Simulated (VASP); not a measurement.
Ta2N, 3 atoms in the cell. Symmetry: P-3m1, No. 164, trigonal system. The conventional cell has a = 3.307 Å, b = 3.307 Å, c = 4.882 Å, α = 90.00°, β = 90.00°, γ = 120.00°. Ta (site symmetry 3m) has 3 N at 2.26 Å and 12 Ta at 3.08 to 3.31 Å within 3.4 Å. N (site symmetry -3m) has 6 Ta at 2.26 Å within 3.0 Å.  This cell differs from its parent crystal: strained and its atoms moved.

- Program: VASP 6.6.1
- Task: single point
- Functional: PBE
- Potentials or basis: VASP PAW PBE potentials, release 64 (Ta_pv, N)
- Cutoff: 520 eV
- k mesh: 15 × 15 × 10
- Occupations: gaussian, width 0.1 eV
- Spin: no spin polarisation
- Dipole correction: no
- Further INCAR settings: ALGO = Normal; EDIFF = 1e-07; NBANDS = 20

Potentials or basis: VASP PAW PBE potentials, release 64 (Ta_pv, N).

Command:

```console
$ cat potpaw_PBE.64/Ta_pv/POTCAR potpaw_PBE.64/N/POTCAR > POTCAR
$ mpirun -np 1 vasp_std > vasp.out
```

Hardware: 1 thread of Intel(R) Xeon(R) Platinum 8259CL CPU @ 2.50GHz (Skylake/Cascade Lake) (shared host).

Problem. Estimate the wall time of this run.

Solution. Run time: 3.5 min on 1 thread of Intel(R) Xeon(R) Platinum 8259CL CPU @ 2.50GHz (Skylake/Cascade Lake), on a shared host, peak memory 0.32 GiB. Counts: scf iterations 15, k points 238.
